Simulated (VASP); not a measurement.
# Ir (Fm-3m) in VASP: a series of runs

Aim: see how the results for Ir move with the level of theory and the settings. Levels: PBE, r2SCAN. Tasks: single point.

Everything below comes from runs of VASP 6.6.1. Logs are shortened: lines on timing, memory, paths and dates and some standing lists are left out, and cuts for length are marked.

### 1 The cell of the first run

The structure is cubic, space group Fm-3m (No. 225). Conventional cell: a = 3.939 Å, b = 3.939 Å, c = 3.939 Å, α = 90.00°, β = 90.00°, γ = 90.00°. Ir (site symmetry m-3m) has 12 Ir at 2.79 Å within 3.7 Å.

### 2 Single point, PBE (15.28 Å³/atom)

File INCAR:

```
SYSTEM = Ir
PREC = Accurate ; ENCUT = 500
EDIFF = 1E-6 ; ISMEAR = 0
SIGMA = 0.05 ; LREAL = .FALSE.
LASPH = .TRUE. ; NELM = 120
ALGO = Normal ; ISIF = 2
LWAVE = .FALSE. ; LCHARG = .FALSE.
GGA = PE ; NBANDS = 10
GGA_COMPAT = .FALSE.
```

File KPOINTS:

```
Automatic mesh
0
G
  8 8 8
  0 0 0
```

File POSCAR:

```
Ir
1.0
    0.0000000000      1.9693587523      1.9693587523
    1.9693587523      0.0000000000      1.9693587523
    1.9693587523      1.9693587523      0.0000000000
Ir
1
Direct
    0.0000000000      0.0000000000      0.0000000000
```

Potentials or basis: VASP PAW PBE potentials, release 64 (Ir).

Run with:

```
> cat potpaw_PBE.64/Ir/POTCAR > POTCAR
> mpirun -np 1 vasp_std > vasp.out
```

OUTCAR:

```text
SYSTEM = Ir
   PREC = Accurate
   ENCUT = 500
   EDIFF = 1E-6
   ISMEAR = 0
   LREAL = .FALSE.
   LASPH = .TRUE.
   NELM = 120
   ISIF = 2
   GGA = PE

 ion  position               nearest neighbor table
   1  0.000  0.000  0.000-

  LATTYP: Found a face centered cubic cell.
 ALAT       =     3.9387175046

  Lattice vectors:

 A1 = (   0.0000000000,   1.9693587523,   1.9693587523)
 A2 = (   1.9693587523,   0.0000000000,   1.9693587523)
 A3 = (   1.9693587523,   1.9693587523,   0.0000000000)

Analysis of symmetry for initial positions (statically):
=====================================================================
 Subroutine PRICEL returns:
 Original cell was already a primitive cell.

 Routine SETGRP: Setting up the symmetry group for a
 face centered cubic supercell.

 Subroutine GETGRP returns: Found 48 space group operations
 (whereof 48 operations were pure point group operations)
 out of a pool of 48 trial point group operations.

The static configuration has the point symmetry O_h .

Analysis of symmetry for dynamics (positions and initial velocities):
=====================================================================
 Subroutine PRICEL returns:
 Original cell was already a primitive cell.

 Routine SETGRP: Setting up the symmetry group for a
 face centered cubic supercell.

 Subroutine GETGRP returns: Found 48 space group operations
 (whereof 48 operations were pure point group operations)
 out of a pool of 48 trial point group operations.

The dynamic configuration has the point symmetry O_h .

 Subroutine INISYM returns: Found 48 space group operations
 (whereof 48 operations are pure point group operations),
 and found     1 'primitive' translations

----------------------------------------------------------------------------------------

                                     Primitive cell

  volume of cell :      15.2758

  direct lattice vectors                    reciprocal lattice vectors
     0.000000000  1.969358752  1.969358752    -0.253889749  0.253889749  0.253889749
     1.969358752  0.000000000  1.969358752     0.253889749 -0.253889749  0.253889749
     1.969358752  1.969358752  0.000000000     0.253889749  0.253889749 -0.253889749

  length of vectors
     2.785093857  2.785093857  2.785093857     0.439749945  0.439749945  0.439749945

  position of ions in fractional coordinates (direct lattice)
     0.000000000  0.000000000  0.000000000

  ion indices of the primitive-cell ions
   primitive index   ion index
[... 72 lines left out ...]
   NELM   =    120;   NELMIN=  2; NELMDL= -5     # of ELM steps
   EDIFF  = 0.1E-05   stopping-criterion for ELM
   LREAL  =      F    real-space projection
   EDIFFG = 0.1E-04   stopping-criterion for IOM
   NSW    =      0    number of steps for IOM
   IBRION =     -1    ionic relax: 0-MD 1-quasi-New 2-CG
   NFREE  =      0    steps in history (QN), initial steepest desc. (CG)
   ISIF   =      2    stress and relaxation
   ISYM   =      2    0-nonsym 1-usesym 2-fastsym
   POTIM  = 0.5000    time-step for ionic-motion
   TEBEG  =    0.0;   TEEND  =   0.0 temperature during run
   PSTRESS=    0.0 pullay stress
   NELECT =       9.0000    total number of electrons
   NUPDOWN=      -1.0000    fix difference up-down
   EMIN   =  10.00;   EMAX   =-10.00  energy-range for DOS
   EFERMI =   0.00;   METHOD = LEGACY
   ISMEAR =     0;   SIGMA  =   0.05  broadening in eV -4-tet -1-fermi 0-gaus
   EFERMI_NEDOS =   21; number of points for ismear=-14 and -15
   IALGO  =     38    algorithm
   IMIX   =      4    mixing-type and parameters
     AMIX     =   0.40;   BMIX     =  1.00
     AMIX_MAG =   1.60;   BMIX_MAG =  1.00
  volume/ion in A,a.u.               =      15.28       103.09
  Fermi-wavevector in a.u.,A,eV,Ry     =   1.372421  2.593500 25.627126  1.883541
  Thomas-Fermi vector in A             =   2.498030
   LORBIT       =      0    0 simple, 1 ext, 2 COOP (PROOUT), +10 PAW based schemes
   GGA     = PE    functional components
   LHFCALC =     F    Hartree Fock is set to
   AEXX    =    0.0000 exact exchange contribution
   IVDW    =     0    specifies the selected vdW correction
   LEPSILON=     F    determine dielectric tensor
   LRPA    =     F    only Hartree local field effects (RPA)
 non-spin polarized calculation
 Gauss-broadening in eV      SIGMA  =   0.05
  energy-cutoff  :      500.00
  volume of cell :       15.28
 maximum number of plane-waves:       399
   NGX = 11   NGY = 11   NGZ = 11

 number of electron       9.0000000 magnetization

 Free energy of the ion-electron system (eV)
  ---------------------------------------------------
  ext. energy  EPLUGINS =         0.00000000
  ---------------------------------------------------
  free energy    TOTEN  =        -8.74571853 eV

  energy without entropy =       -8.74360568  energy(sigma->0) =       -8.74466211

 E-fermi :   9.1675     XC(G=0): -13.5332

 val. band max:        9.1235002919   @ k =  -0.3750   0.1250   0.0000
 cond. band min:       9.1819356045   @ k =  -0.3750   0.2500   0.0000
 fundamental gap:      0.0584353126
 Fermi energy:         9.1674844257

 k-point     1 :       0.0000    0.0000    0.0000
  band No.  band energies     occupation
      1      -1.1886      2.00000
      2       5.6680      2.00000
      3       5.6680      2.00000
      4       5.6680      2.00000
      5       8.0564      2.00000
      6       8.0565      2.00000
      7      23.5579      0.00000
      8      28.7158      0.00000
      9      28.7158      0.00000
     10      28.7158      0.00000
[... 287 lines left out ...]
 k-point    24 :      -0.3750    0.2500    0.1250
  band No.  band energies     occupation
      1       3.1558      2.00000
      2       4.4954      2.00000
      3       5.8986      2.00000
      4       6.8485      2.00000
      5       9.6217      0.00000
      6      13.9456      0.00000
      7      15.1818      0.00000
      8      24.1224      0.00000
      9      24.3513      0.00000
     10      28.3255      0.00000

 [... further k-points ...]
[... 5 lines left out ...]
  --------------------------------------------------------------------------------------
  -------------------------------------------------------------------------------------
  Total       -1.3828006     -1.3828006     -1.3828006     -0.0000000      0.0000000     -0.0000000
  in kB     -145.0325974   -145.0325974   -145.0325974     -0.0000000      0.0000000     -0.0000000
  external PRESSURE =    -145.0325974 kB  Pullay stress =       0.0000000 kB

 VOLUME and BASIS-vectors are now :
 -----------------------------------------------------------------------------
  energy-cutoff  :      500.00
  volume of cell :       15.28
      direct lattice vectors                 reciprocal lattice vectors
     0.000000000  1.969358752  1.969358752    -0.253889749  0.253889749  0.253889749
     1.969358752  0.000000000  1.969358752     0.253889749 -0.253889749  0.253889749
     1.969358752  1.969358752  0.000000000     0.253889749  0.253889749 -0.253889749

 POSITION                                       TOTAL-FORCE (eV/Angst)
 -----------------------------------------------------------------------------------
      0.00000      0.00000      0.00000        -0.000000     -0.000000     -0.000000
 -----------------------------------------------------------------------------------
    total drift:                                0.000000      0.000000      0.000000

  FREE ENERGIE OF THE ION-ELECTRON SYSTEM (eV)
  ---------------------------------------------------
  free  energy   TOTEN  =        -8.7457185298 eV

  energy  without entropy=       -8.7436056823  energy(sigma->0) =       -8.74466211
```

stdout:

```text
POSCAR found type information on POSCAR Ir
 POSCAR found :  1 types and       1 ions
 scaLAPACK will be used
 LDA part: xc-table for (Slater+PW92), standard interpolation
 POSCAR, INCAR and KPOINTS ok, starting setup
 FFT: planning ... GRIDC
 FFT: planning ... GRID_SOFT
 FFT: planning ... GRID
 WAVECAR not read
 entering main loop
```

Run time: 3.3 s. Hardware: 1 thread of Intel Xeon 8481C, shared host; peak memory 0.13 GiB.

Results:

| Item | Value |
| --- | --- |
| Free energy | -8.7457 eV |
| Pressure | -14.5 GPa |
| Band gap on the k mesh | zero (an odd number of electrons rules out a gap without spin polarisation) |

Levels at points of the mesh, in eV from the Fermi level:
```
           k point  band 1  band 2  band 3  band 4  band 5  band 6  band 7  band 8
(0.00, 0.00, 0.00)  -10.36   -3.50   -3.50   -3.50   -1.11   -1.11   14.39   19.55
(0.50, 0.00, 0.00)   -7.37   -3.58   -3.58   -0.59    0.73    0.73    6.47   13.93
(0.50, 0.50, 0.00)   -7.10   -6.59    0.70    1.23    1.23    1.68    9.46   11.31
```

Caveat: the cell stands under tension; spin-orbit coupling is left out, which moves the levels of the heavy elements.

(Part 1 of 2 ends here.)

The gap in the log of VASP goes by the Fermi energy; the results here count the filled bands.